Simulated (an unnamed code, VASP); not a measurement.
## Two plane-wave programs on SiPdRu5

INCAR

```
SYSTEM = SiPdRu5
PREC     = Accurate       ! precision mode
ENCUT    = 600            ! plane-wave cutoff, eV
EDIFF    = 1E-7           ! SCF threshold, eV
ISMEAR   = 0              ! smearing method
SIGMA    = 0.2            ! smearing width, eV
LREAL    = .FALSE.        ! projectors in reciprocal space
LASPH    = .TRUE.         ! aspherical terms in the spheres
NELM     = 80             ! most SCF steps
ALGO     = Normal         ! electronic algorithm
ISIF     = 3              ! what is computed and relaxed
LWAVE    = .FALSE.        ! write WAVECAR
LCHARG   = .FALSE.        ! write CHGCAR
GGA      = PE             ! functional
IBRION   = 2              ! ionic algorithm
NSW      = 36             ! ionic steps
EDIFFG   = -0.08          ! ionic threshold
```

KPOINTS

```
Automatic mesh
0
G
  4 4 4
  0 0 0
```

File POSCAR:

```
SiPdRu5
1.0
    0.0000000000      3.7517545200      3.7517545200
    3.7517545200      0.0000000000      3.7517545200
    3.7517545200      3.7517545200      0.0000000000
Si Ru Pd
1 5 1
Direct
    0.0000000000      0.0000000000      0.0000000000
    0.6457034600      0.6457034600      0.6457034600
    0.6457034600      0.6457034600      0.0628896200
    0.6457034600      0.0628896200      0.6457034600
    0.0628896200      0.6457034600      0.6457034600
    0.5000000000      0.5000000000      0.5000000000
    0.2500000000      0.2500000000      0.2500000000
```

Input for the unnamed code:

```yaml
crystal:
  lattice:
    - [0.0, 3.75175452, 3.75175452]
    - [3.75175452, 0.0, 3.75175452]
    - [3.75175452, 3.75175452, 0.0]
  atoms:
    - { symbol: Si, position: [0.0, 0.0, 0.0] }
    - { symbol: Ru, position: [0.64570346, 0.64570346, 0.64570346] }
    - { symbol: Ru, position: [0.64570346, 0.64570346, 0.06288962] }
    - { symbol: Ru, position: [0.64570346, 0.06288962, 0.64570346] }
    - { symbol: Ru, position: [0.06288962, 0.64570346, 0.64570346] }
    - { symbol: Ru, position: [0.5, 0.5, 0.5] }
    - { symbol: Pd, position: [0.25, 0.25, 0.25] }
basis:
  ecutwfc: 420
kpoints:
  mp_grid: { grid: [4, 4, 4] }
hamiltonian:
  xc: pbe
scf:
  occupations: { method: gaussian, width: 0.2 }
  lower_state_search: "off"
output:
  forces: true
  stress: true
  eigenvalues: true
relax:
  adjacent_minimum: "off"
  f_tol: 0.08
  max_steps: 16
  cell: { stress_tol: 0.8 }
```

Alike in both runs: task relaxation of cell and atoms; functional PBE; k mesh 4 × 4 × 4; occupations gaussian, width 0.2 eV; no spin polarisation.

|  | VASP | unnamed code |
| --- | --- | --- |
| version | VASP 6.6.1 | unnamed code |
| potentials or method | VASP PAW PBE potentials, release 64 (Si, Ru_pv, Pd), cutoff 600 eV | scalar-relativistic, plane waves, PAW |
| valence electrons in the cell | 84 | 102 |

```tsv
	VASP	unnamed code	unnamed code less VASP
gap on the k mesh at the Fermi level, each at its own relaxed structure (eV)	none	none	-
relaxed volume (Å³/atom)	22.61	22.58	-0.034
relaxed cell length with the largest relative difference (Å)	6.072	6.069	-0.0031
```

A gap of «none» marks a metal or a gap that the smearing closes. VASP's potentials hold 84 valence electrons a cell and the unnamed code's 102, so a difference there can come from the potentials and not from the codes.

The k mesh is coarse, so the values compare programs but aren't converged. Noted on VASP's run: the volume moved by over 15 %.

Time and hardware:

|  | unnamed code | VASP |
| --- | --- | --- |
| wall time | 176 s | not given |
| run on | 1 thread | 1 core |
| processor | Intel Xeon at 2.5 GHz (Skylake/Cascade Lake) | Intel Xeon 6975P-C (Granite Rapids) |
| launch command | `dft run input.yaml --threads 1 --pin off --max-ram 2560MiB --backend cpu --events-out ev --progress --plain --runs-dir out` | `mpirun -np 1 vasp_std > vasp.out` |

Each time is that of a single run on a shared host, so it is rough. The unnamed code's time covers its whole relaxation, of 11 steps. The unnamed code was a development build. These times show the scale of the cost.
